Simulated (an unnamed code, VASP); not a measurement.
Pt: VASP beside the unnamed code

Contents of INCAR:

```
PREC     = Accurate       # precision mode
ENCUT    = 520            # plane-wave cutoff, eV
EDIFF    = 1E-7           # SCF threshold, eV
ISMEAR   = -1             # smearing method
SIGMA    = 0.1            # smearing width, eV
LREAL    = F              # projectors in reciprocal space
LASPH    = T              # aspherical terms in the spheres
NELM     = 60             # most SCF steps
ALGO     = Normal         # electronic algorithm
ISIF     = 2              # what is computed and relaxed
LWAVE    = F              # write WAVECAR
LCHARG   = F              # write CHGCAR
NBANDS   = 17             # bands
```

KPOINTS

```
regular mesh
0
Gamma
  11 11 11
```

POSCAR

```
Pt
1.0
    0.0000000000      2.8617980635      2.8617980635
    2.8617980635      0.0000000000      2.8617980635
    2.8617980635      2.8617980635      0.0000000000
Pt
2
Direct
    0.1250000000      0.1250000000      0.1250000000
    0.8750000000      0.8750000000      0.8750000000
```

Input for the unnamed code:

```yaml
crystal:
  lattice:
    - [0.0, 2.8617980635, 2.8617980635]
    - [2.8617980635, 0.0, 2.8617980635]
    - [2.8617980635, 2.8617980635, 0.0]
  atoms:
    - { symbol: Pt, position: [0.125, 0.125, 0.125] }
    - { symbol: Pt, position: [0.875, 0.875, 0.875] }
hamiltonian:
  xc: lda
  pseudopotentials:
    kind: paw
    paw:
      Pt: "pseudopotentials/Pt.paw"
basis:
  ecutwfc: 420
  fft_grid_basis: typed
kpoints:
  mp_grid: { grid: [11, 11, 11], shift: [0, 0, 0] }
magnetization:
  spin_polarized: false
scf:
  occupations: { method: fermi_dirac, width: 0.1 }
  lower_state_search: "off"
output:
  stress: true
  write_density: true
  write_potential: true
  elf: true
  volumetric_format: npy
```

Alike in both runs: task single point; functional LDA; k mesh 11 × 11 × 11; occupations fermi-dirac, width 0.1 eV; no spin polarisation.

```csv
,VASP,unnamed code
version,VASP 6.6.1,unnamed code
potentials or method,"VASP PAW LDA potentials, release 64 (Pt), cutoff 520 eV","plane waves (420 eV) with PAW, scalar-relativistic"
valence electrons in the cell,20,36
```

The unnamed code gave:

* pressure (GPa): -5.2

**Question.** Which values does VASP return?

**Answer.** Pressure (GPa): -5.1.

LDA's correlation is that of Perdew and Zunger in VASP and of Perdew and Wang (1992) in the unnamed code. VASP's potentials hold 20 valence electrons a cell and the unnamed code's 36, so a difference there can come from the potentials and not from the codes.

Spin-orbit coupling is off throughout.
